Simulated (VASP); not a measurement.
# SiC (P6_3mc) in VASP: settings compared, part 2 of 2

VASP 6.6.1. Earlier steps stand in the parts before.

**3. Relaxation of cell and atoms, PBEsol+D3(BJ)**

INCAR

```
  ALGO = Normal
  EDIFF = 1E-7
  EDIFFG = -0.01
  ENCUT = 600
  GGA = PS
  IBRION = 2
  ISIF = 3
  ISMEAR = -1
  IVDW = 12
  LASPH = True
  LCHARG = False
  LREAL = False
  LWAVE = False
  NELM = 80
  NSW = 60
  PREC = Accurate
  SIGMA = 0.05
```

KPOINTS

```
k-points
0
Gamma
  10 10 2
```

POSCAR

```
SiC
1.0
    3.0950000000      0.0000000000      0.0000000000
   -1.5475000000      2.6803486247      0.0000000000
    0.0000000000      0.0000000000     15.1700000000
Si C
6 6
Direct
    0.6666666667      0.3333333333      0.4583000000
    0.3333333333      0.6666666667      0.9583000000
    0.6666666667      0.3333333333      0.7917000000
    0.3333333333      0.6666666667      0.2917000000
    0.0000000000      0.0000000000      0.6250000000
    0.0000000000      0.0000000000      0.1250000000
    0.6666666667      0.3333333333      0.3333000000
    0.3333333333      0.6666666667      0.8333000000
    0.6666666667      0.3333333333      0.6667000000
    0.3333333333      0.6666666667      0.1667000000
    0.0000000000      0.0000000000      0.5000000000
    0.0000000000      0.0000000000      0.0000000000
```

Potentials or basis: VASP PAW PBE potentials, release 64 (Si, C).

Started as:

```console
cat potpaw_PBE.64/Si/POTCAR potpaw_PBE.64/C/POTCAR > POTCAR
mpirun -np 1 vasp_std > vasp.out
```

OUTCAR:

```text
EDIFF = 1E-7
   EDIFFG = -0.01
   ENCUT = 600
   GGA = PS
   IBRION = 2
   ISIF = 3
   ISMEAR = -1
   IVDW = 12
   LASPH = True
   LREAL = False
   NELM = 80
   NSW = 60
   PREC = Accurate
 IVDW          = 12

 ion  position               nearest neighbor table
   1  0.667  0.333  0.458-  11 1.90  11 1.90  11 1.90   7 1.90   4 3.10   4 3.10   4 3.10   5 3.10
                             5 3.10   5 3.10
   2  0.333  0.667  0.958-  12 1.90  12 1.90  12 1.90   8 1.90   3 3.10   3 3.10   3 3.10   6 3.10
                             6 3.10   6 3.10
   3  0.667  0.333  0.792-   8 1.90   8 1.90   8 1.90   9 1.90   2 3.10   2 3.10   2 3.10   5 3.10
                             5 3.10   5 3.10
   4  0.333  0.667  0.292-   7 1.90   7 1.90   7 1.90  10 1.90   1 3.10   1 3.10   1 3.10   6 3.10
                             6 3.10   6 3.10
   5  0.000  0.000  0.625-   9 1.90   9 1.90   9 1.90  11 1.90   3 3.10   1 3.10   3 3.10   1 3.10
                             1 3.10   3 3.10
   6  0.000  0.000  0.125-  10 1.90  10 1.90  10 1.90  12 1.90   4 3.10   2 3.10   2 3.10   4 3.10
                             4 3.10   2 3.10
   7  0.667  0.333  0.333-   4 1.90   4 1.90   4 1.90   1 1.90
   8  0.333  0.667  0.833-   3 1.90   3 1.90   3 1.90   2 1.90
   9  0.667  0.333  0.667-   5 1.90   5 1.90   5 1.90   3 1.90
  10  0.333  0.667  0.167-   6 1.90   6 1.90   6 1.90   4 1.90
  11  0.000  0.000  0.500-   1 1.90   1 1.90   1 1.90   5 1.90
  12  0.000  0.000  0.000-   2 1.90   2 1.90   2 1.90   6 1.90

  LATTYP: Found a hexagonal cell.
 ALAT       =     3.0950000000
 C/A-ratio  =     4.9014539580

  Lattice vectors:

 A1 = (   3.0950000000,   0.0000000000,   0.0000000000)
 A2 = (  -1.5475000000,   2.6803486247,   0.0000000000)
 A3 = (   0.0000000000,   0.0000000000,  15.1700000000)

Analysis of symmetry for initial positions (statically):
=====================================================================
 Subroutine PRICEL returns:
 Original cell was already a primitive cell.

 Routine SETGRP: Setting up the symmetry group for a
 hexagonal supercell.

 Subroutine GETGRP returns: Found 12 space group operations
 (whereof  6 operations were pure point group operations)
 out of a pool of 24 trial point group operations.

The static configuration has the point symmetry C_3v.
 The point group associated with its full space group is C_6v.

Analysis of symmetry for dynamics (positions and initial velocities):
=====================================================================
 Subroutine PRICEL returns:
 Original cell was already a primitive cell.

 Routine SETGRP: Setting up the symmetry group for a
 hexagonal supercell.

 Subroutine GETGRP returns: Found 12 space group operations
 (whereof  6 operations were pure point group operations)
 out of a pool of 24 trial point group operations.

The dynamic configuration has the point symmetry C_3v.
 The point group associated with its full space group is C_6v.

 Subroutine INISYM returns: Found 12 space group operations
 (whereof  6 operations are pure point group operations),
 and found     1 'primitive' translations

----------------------------------------------------------------------------------------

                                     Primitive cell

  volume of cell :     125.8455

  direct lattice vectors                    reciprocal lattice vectors
     3.095000000  0.000000000  0.000000000     0.323101777  0.186542898  0.000000000
    -1.547500000  2.680348625  0.000000000     0.000000000  0.373085796  0.000000000
     0.000000000  0.000000000 15.170000000     0.000000000  0.000000000  0.065919578

  length of vectors
[... 42 lines left out ...]
     0.032310178  0.018654290  0.000000000     0.100000000  0.000000000  0.000000000
     0.000000000  0.037308580  0.000000000     0.000000000  0.100000000  0.000000000
     0.000000000  0.000000000  0.032959789     0.000000000  0.000000000  0.500000000

  Length of vectors
     0.037308580  0.037308580  0.032959789

  Shift w.r.t. Gamma in fractional coordinates (k-lattice)
     0.000000000  0.000000000  0.000000000

 Subroutine IBZKPT returns following result:
 ===========================================

 Found     28 irreducible k-points:

 Following reciprocal coordinates:
            Coordinates               Weight
  0.000000  0.000000  0.000000      1.000000
  0.100000 -0.000000  0.000000      6.000000
  0.200000 -0.000000  0.000000      6.000000
  0.300000 -0.000000  0.000000      6.000000
  0.400000 -0.000000  0.000000      6.000000
  0.500000 -0.000000  0.000000      3.000000
[... 16 lines left out ...]
  0.300000  0.100000  0.500000     12.000000
  0.400000  0.100000  0.500000     12.000000
 [... further k-points ...]
   k-points           NKPTS =     28   k-points in BZ     NKDIM =     28   number of bands    NBANDS=     31
   number of dos      NEDOS =    301   number of ions     NIONS =     12
   total plane-waves  NPLWV =  98784
   dimension x,y,z NGX =    28 NGY =   28 NGZ =  126
   dimension x,y,z NGXF=    56 NGYF=   56 NGZF=  252
   ions per type =               6   6
   NGX,Y,Z   is equivalent  to a cutoff of  15.04, 15.04, 13.81 a.u.
   NGXF,Y,Z  is equivalent  to a cutoff of  30.08, 30.08, 27.62 a.u.
 SYSTEM =  unknown system
   PREC   = accura    normal or accurate (medium, high low for compatibility)
   ISTART =      0    job   : 0-new  1-cont  2-samecut
   ICHARG =      2    charge: 1-file 2-atom 10-const
   ISPIN  =      1    spin polarized calculation?
   LNONCOLLINEAR =      F non collinear calculations
   LSORBIT =      F    spin-orbit coupling
   LASPH  =      T    aspherical Exc in radial PAW
   ENCUT  =  600.0 eV  44.10 Ry    6.64 a.u.   6.18  6.18 30.30*2*pi/ulx,y,z
   NELM   =     80;   NELMIN=  2; NELMDL= -5     # of ELM steps
   EDIFF  = 0.1E-06   stopping-criterion for ELM
   LREAL  =      F    real-space projection
   EDIFFG = -.1E-01   stopping-criterion for IOM
   NSW    =     60    number of steps for IOM
   IBRION =      2    ionic relax: 0-MD 1-quasi-New 2-CG
   NFREE  =      1    steps in history (QN), initial steepest desc. (CG)
   ISIF   =      3    stress and relaxation
   ISYM   =      2    0-nonsym 1-usesym 2-fastsym
   POTIM  = 0.5000    time-step for ionic-motion
   TEBEG  =    0.0;   TEEND  =   0.0 temperature during run
   PSTRESS=    0.0 pullay stress
   NELECT =      48.0000    total number of electrons
   NUPDOWN=      -1.0000    fix difference up-down
   EMIN   =  10.00;   EMAX   =-10.00  energy-range for DOS
   EFERMI =   0.00;   METHOD = LEGACY
   ISMEAR =    -1;   SIGMA  =   0.05  broadening in eV -4-tet -1-fermi 0-gaus
   EFERMI_NEDOS =   21; number of points for ismear=-14 and -15
   IALGO  =     38    algorithm
   IMIX   =      4    mixing-type and parameters
     AMIX     =   0.40;   BMIX     =  1.00
     AMIX_MAG =   1.60;   BMIX_MAG =  1.00
  volume/ion in A,a.u.               =      10.49        70.77
  Fermi-wavevector in a.u.,A,eV,Ry     =   1.187252  2.243580 19.178312  1.409566
  Thomas-Fermi vector in A             =   2.323407
   LORBIT       =      0    0 simple, 1 ext, 2 COOP (PROOUT), +10 PAW based schemes
   GGA     = PS    functional components
   LHFCALC =     F    Hartree Fock is set to
   AEXX    =    0.0000 exact exchange contribution
   IVDW    =    12    specifies the selected vdW correction
   LEPSILON=     F    determine dielectric tensor
   LRPA    =     F    only Hartree local field effects (RPA)
 conjugate gradient relaxation of ions
 non-spin polarized calculation
  energy-cutoff  :      600.00
  volume of cell :      125.85
 maximum number of plane-waves:      4226
 NGX is ok and might be reduce to    28

--------------------------------------- Ionic step        1  -------------------------------------------

 number of electron      47.9999999 magnetization

 Free energy of the ion-electron system (eV)
  ---------------------------------------------------
  ext. energy  EPLUGINS =         0.00000000
  ---------------------------------------------------
  free energy    TOTEN  =       -95.49635123 eV

  energy without entropy =      -95.49635122  energy(sigma->0) =      -95.49635122

------------------------ aborting loop because EDIFF is reached ----------------------------------------

 Edisp (eV)   -2.86244

 E8    (eV) :    -1.7004
[... 291 lines left out ...]
--------------------------------------- Ionic step        7  -------------------------------------------

 number of electron      47.9999998 magnetization

 Free energy of the ion-electron system (eV)
  ---------------------------------------------------
  ext. energy  EPLUGINS =         0.00000000
  ---------------------------------------------------
  free energy    TOTEN  =       -95.48774248 eV

  energy without entropy =      -95.48774248  energy(sigma->0) =      -95.48774248

 E-fermi :   9.2522     XC(G=0): -11.5777

 val. band max:        8.2969439582   @ k =   0.0000   0.0000   0.0000
 cond. band min:      10.2056961567   @ k =   0.5000  -0.0000   0.0000
 fundamental gap:      1.9087521984
 Fermi energy:         9.2521908030

 k-point     1 :       0.0000    0.0000    0.0000
  band No.  band energies     occupation
      1      -7.3169      2.00000
      2      -6.7856      2.00000
      3      -6.7498      2.00000
      4      -5.2222      2.00000
      5      -5.1937      2.00000
      6      -3.6475      2.00000
[... 805 lines left out ...]
     30      13.5760      0.00000
     31      14.0454      0.00000

 [... further k-points ...]

------------------------ aborting loop because EDIFF is reached ----------------------------------------

 Edisp (eV)   -2.95348

 E8    (eV) :    -1.7549
[... 35 lines left out ...]
  FREE ENERGIE OF THE ION-ELECTRON SYSTEM (eV)
  ---------------------------------------------------
  free  energy   TOTEN  =       -98.4412269836 eV

  energy  without entropy=      -98.4412269830  energy(sigma->0) =      -98.44122698

 reached required accuracy - stopping structural energy minimisation
```

Wall time 12 min (1 thread of Intel Xeon Platinum 8259CL at 2.50GHz (Skylake/Cascade Lake), shared host); peak memory 0.39 GiB.

What came out:

```yaml
Free_energy: -98.4412 eV
Relaxed_volume: 10.17 Å³/atom
Relaxed_cell: a = 3.062 Å, b = 3.062 Å, c = 15.025 Å, α = 90.00°, β = 90.00°, γ = 120.00°
Space_group_after_relaxing_to_0.1_Å: P6_3mc (No. 186)
Energy_gained_by_relaxing: 6.9 meV/atom
Ionic_steps: 7
Pressure_after_relaxing: 0.0 GPa
Largest_force_after_relaxing: 0.007 eV/Å
Band_gap_on_the_k_mesh: 1.91 eV (least direct gap 3.02 eV)
Dispersion_energy_per_atom: -0.246 eV
```

Forces in eV/Å, atoms in the order of the input:
```
Si   0.000  0.000 -0.002
Si   0.000  0.000 -0.002
Si   0.000  0.000 -0.004
Si   0.000  0.000 -0.004
Si   0.000  0.000 -0.003
Si   0.000  0.000 -0.003
C    0.000  0.000  0.001
C    0.000  0.000  0.001
C    0.000  0.000  0.001
C    0.000  0.000  0.001
C    0.000  0.000  0.007
C    0.000  0.000  0.007
```

Step by step:
| step | energy change (eV) | largest force (eV/Å) | pressure (GPa) | volume (Å³) |
| --- | --- | --- | --- | --- |
| 1 | 0.0000 | 0.1432 | -6.64 | 125.85 |
| 2 | 0.0135 | 0.1305 | 7.95 | 118.10 |
| 3 | -0.0823 | 0.0259 | -0.03 | 122.04 |
| 4 | -0.0823 | 0.0259 | 0.10 | 121.96 |
| 5 | -0.0824 | 0.0198 | -0.09 | 122.07 |
| 6 | -0.0824 | 0.0196 | -0.04 | 122.04 |
| 7 | -0.0824 | 0.0065 | 0.00 | 122.02 |

Final structure:
```
CELL_PARAMETERS angstrom
3.06227 0.00000 0.00000
-1.53114 2.65201 0.00000
0.00000 0.00000 15.02500
ATOMIC_POSITIONS crystal
Si 0.66667 0.33333 0.45832
Si 0.33333 0.66667 0.95832
Si 0.66667 0.33333 0.79183
Si 0.33333 0.66667 0.29183
Si 0.00000 0.00000 0.62503
Si 0.00000 0.00000 0.12503
C 0.66667 0.33333 0.33332
C 0.33333 0.66667 0.83332
C 0.66667 0.33333 0.66683
C 0.33333 0.66667 0.16683
C 0.00000 0.00000 0.49968
C 0.00000 0.00000 0.99968
```

Caveat: the PAW data sets were made with another functional, which shifts forces and pressure a little. Expect the measured gap to be larger: semilocal functionals such as PBEsol lack the derivative discontinuity.

**4. Relaxation of cell and atoms, BLYP+D3(BJ)**

INCAR

```
AGGAC    = 1.0          
AGGAX    = 1.0          
ALDAC    = 0.0          
ALDAX    = 1.0          
ALGO     = Normal         # electronic algorithm
EDIFF    = 1E-6           # SCF threshold, eV
EDIFFG   = -0.01          # ionic threshold
ENCUT    = 600            # plane-wave cutoff, eV
GGA      = B5             # functional
IBRION   = 2              # ionic algorithm
ISIF     = 3              # what is computed and relaxed
ISMEAR   = -1             # smearing method
IVDW     = 12             # dispersion correction
LASPH    = True           # aspherical terms in the spheres
LCHARG   = False          # write CHGCAR
LREAL    = False          # projectors in reciprocal space
LWAVE    = False          # write WAVECAR
NELM     = 60             # most SCF steps
NSW      = 60             # ionic steps
PREC     = Accurate       # precision mode
SIGMA    = 0.05           # smearing width, eV
VDW_A1   = 0.4298       
VDW_A2   = 4.2359       
VDW_S6   = 1.0          
VDW_S8   = 2.6996
```

KPOINTS is that of step 3.

POSCAR is that of step 3.

Started as:

```console
cat potpaw_PBE.64/Si/POTCAR potpaw_PBE.64/C/POTCAR > POTCAR
mpirun -np 1 vasp_std > vasp.out
```

Wall time 13 min (1 thread of Intel Xeon Platinum 8259CL at 2.50GHz (Skylake/Cascade Lake), shared host); peak memory 0.37 GiB.

It converged, with:

```
Free energy                           : -89.6219 eV
Relaxed volume                        : 10.26 Å³/atom
Relaxed cell                          : a = 3.071 Å, b = 3.071 Å, c = 15.077 Å, α = 90.00°, β = 90.00°, γ = 120.00°
Space group after relaxing (to 0.1 Å) : P6_3mc (No. 186)
Energy gained by relaxing             : 3.3 meV/atom
Ionic steps                           : 7
Pressure after relaxing               : -0.1 GPa
Largest force after relaxing          : 0.008 eV/Å
Band gap on the k mesh                : 2.33 eV (least direct gap 3.43 eV)
Dispersion energy per atom            : -0.650 eV
```

Forces in eV/Å, atoms in the order of the input:
```
Si   0.000  0.000 -0.002
Si   0.000  0.000 -0.002
Si   0.000  0.000 -0.002
Si   0.000  0.000 -0.002
Si   0.000  0.000 -0.003
Si   0.000  0.000 -0.003
C    0.000  0.000  0.001
C    0.000  0.000  0.001
C    0.000  0.000 -0.001
C    0.000  0.000 -0.001
C    0.000  0.000  0.008
C    0.000  0.000  0.008
```

Step by step:
```
step  energy change (eV)  largest force (eV/Å)  pressure (GPa)  volume (Å³)
   1              0.0000                0.1420           -4.50       125.85
   2             -0.0013                0.1222            4.75       120.56
   3             -0.0399                0.0359           -0.01       123.14
   4             -0.0398                0.0375            0.08       123.09
   5             -0.0400                0.0171            0.10       123.07
   6             -0.0400                0.0169            0.10       123.08
   7             -0.0400                0.0078           -0.07       123.17
```

Final structure:
```
CELL_PARAMETERS angstrom
3.07139 0.00000 0.00000
-1.53570 2.65990 0.00000
0.00000 0.00000 15.07677
ATOMIC_POSITIONS crystal
Si 0.66667 0.33333 0.45827
Si 0.33333 0.66667 0.95827
Si 0.66667 0.33333 0.79181
Si 0.33333 0.66667 0.29181
Si 0.00000 0.00000 0.62506
Si 0.00000 0.00000 0.12506
C 0.66667 0.33333 0.33331
C 0.33333 0.66667 0.83331
C 0.66667 0.33333 0.66687
C 0.33333 0.66667 0.16687
C 0.00000 0.00000 0.49968
C 0.00000 0.00000 0.99968
```

Levels at points of the mesh, in eV from the valence-band top:
```
           k point  band 21  band 22  band 23  band 24  band 25  band 26  band 27  band 28
(0.00, 0.00, 0.00)    -0.30    -0.04     0.00     0.00     5.40     5.57     5.97     6.49
(0.50, 0.00, 0.00)    -1.79    -1.76    -1.62    -1.10     2.33     2.52     3.51     4.17
(0.00, 0.00, 0.50)    -0.09    -0.09    -0.09    -0.09     5.46     5.46     6.21     6.21
(0.50, 0.00, 0.50)    -1.69    -1.69    -1.30    -1.30     2.38     2.38     3.72     3.72
```

Caveat: the PAW data sets were made with another functional, which shifts forces and pressure a little.

**5. The runs side by side**

| task | level | cell | k mesh | cutoff (eV) | smearing | grid for exact exchange (PRECFOCK) | share of exact exchange | screening parameter | gap on the mesh (eV) | pressure (GPa) | relaxed volume (Å³/atom) | largest force (eV/Å) |
| --- | --- | --- | --- | --- | --- | --- | --- | --- | --- | --- | --- | --- |
| single point | HSE06 | as given | 6 × 6 × 2 | 520 | gaussian 0.01 eV | Fast | 0.25 | 0.2079 1/Å | 2.91 | -4.8 | - | 0.16 |
| relaxation of cell and atoms | PBEsol+D3(BJ) | relaxed | 10 × 10 × 2 | 600 | fermi-dirac 0.05 eV | - | - | - | 1.91 | 0.0 | 10.17 | 0.01 |
| relaxation of cell and atoms | BLYP+D3(BJ) | relaxed | 10 × 10 × 2 | 600 | fermi-dirac 0.05 eV | - | - | - | 2.33 | -0.1 | 10.26 | 0.01 |

Alike in all rows: potentials or basis VASP PAW PBE potentials, release 64 (Si, C); no spin polarisation.

Caveats: the PAW data sets were made with another functional, which shifts forces and pressure a little; the cell stands under tension (at least some runs).

Total energies depend on the potentials used, so only differences within one code and one set of settings carry meaning.
